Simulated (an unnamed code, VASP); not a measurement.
**WS2: VASP beside the unnamed code**

```
CELL_PARAMETERS angstrom
0.00000 -5.45125 0.00000
4.72092 -2.72562 0.00000
0.00000 -1.81708 6.38498
ATOMIC_POSITIONS crystal
W 0.66599 0.66667 0.00202
W 0.33266 0.33333 0.00202
W 0.99933 0.00000 0.00202
S 0.25085 0.66667 0.24744
S 0.91752 0.33333 0.24744
S 0.58419 0.00000 0.24744
S 0.41445 0.66667 0.75665
S 0.08112 0.33333 0.75665
S 0.74778 0.00000 0.75665
```

Alike in both runs: functional PBEsol; k mesh 6 × 6 × 4; occupations gaussian, width 0.02 eV; no spin polarisation.

The unnamed code relaxed the structure, and its values are those at the end. VASP's run is a single point on that final structure, the one shown.

```csv
,VASP,unnamed code
version,VASP 6.6.1,unnamed code
potentials or method,"VASP PAW PBE potentials, release 64 (W_sv, S)","scalar-relativistic, plane waves, PAW"
plane-wave cutoff (eV),500,420
valence electrons in the cell,78,78
```

|  | VASP | unnamed code | unnamed code less VASP |
| --- | --- | --- | --- |
| gap on the k mesh at the Fermi level (eV) | 1.17 | 1.16 | -0.015 |
| least direct gap on the mesh (eV) | 1.43 | 1.41 | -0.018 |
| pressure (GPa) | 0.1 | 0.0 | -0.11 |
| rms of the force components (eV/Å) | 0.010 | 0.000 | -0.0100 |

VASP's potentials were made for PBE, not for PBEsol.

Spin-orbit coupling is off throughout.

Cost of the runs:

- unnamed code: 30 s of wall time on 2 threads of an Intel Xeon Platinum 8259CL (Skylake/Cascade Lake), started by `dft run input.yaml --threads 2 --pin off --max-ram 5120MiB --backend cpu --events-out ev --progress --plain --runs-dir out`.

Each time is that of a single run on a shared host, so it is rough. The unnamed code's time covers its whole relaxation, of 2 steps. The unnamed code was a development build.
